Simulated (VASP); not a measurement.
Runs of VASP 6.6.1 on YS. The structure is that of space group Fm-3m (No. 225), or close to it. The cells are those of the table. 

| task | cell | cutoff (eV) | gap on the mesh (eV) | pressure (GPa) |
| --- | --- | --- | --- | --- |
| electric field gradients | a = 3.919, b = 3.919, c = 3.958 Å, angles 59.7, 59.7, 60.7°, 2 atoms | 400 | none | -7.1 |
| electric field gradients | a = 3.842 Å, angles 61.3°, 2 atoms | 400 | none | (a) |
| single point | a = 3.919, b = 3.919, c = 3.958 Å, angles 59.7, 59.7, 60.7°, 2 atoms | 500 | none | -7.1 |
| electric field gradients | a = 3.861 Å, angles 60.7°, 2 atoms | 400 | none | -3.8 |

Alike in all rows: level LDA; potentials or basis VASP PAW LDA potentials, release 64 (Y_sv, S); no spin polarisation; k mesh 8 × 8 × 8; smearing fermi-dirac 0.01 eV.

Estimate the missing entries.

(a) -3.7.

Caveats: the cell stands under tension; an odd number of electrons without spin polarisation forces a metal; a magnetic or distorted state may lie lower.

A k mesh can miss the band edges, and the runs leave out spin-orbit coupling on Y.

A gap of «none» marks levels without a gap at the run's occupations.

Timing: 4 timed runs behind this (inputs of 2 atoms) took 18 to 54 s of wall time each, on one MPI rank of Intel Xeon 8481C. For example: LDA single point, 54 s. Launch command: `mpirun -np 1 vasp_std > vasp.out`. The hosts were shared with other jobs.
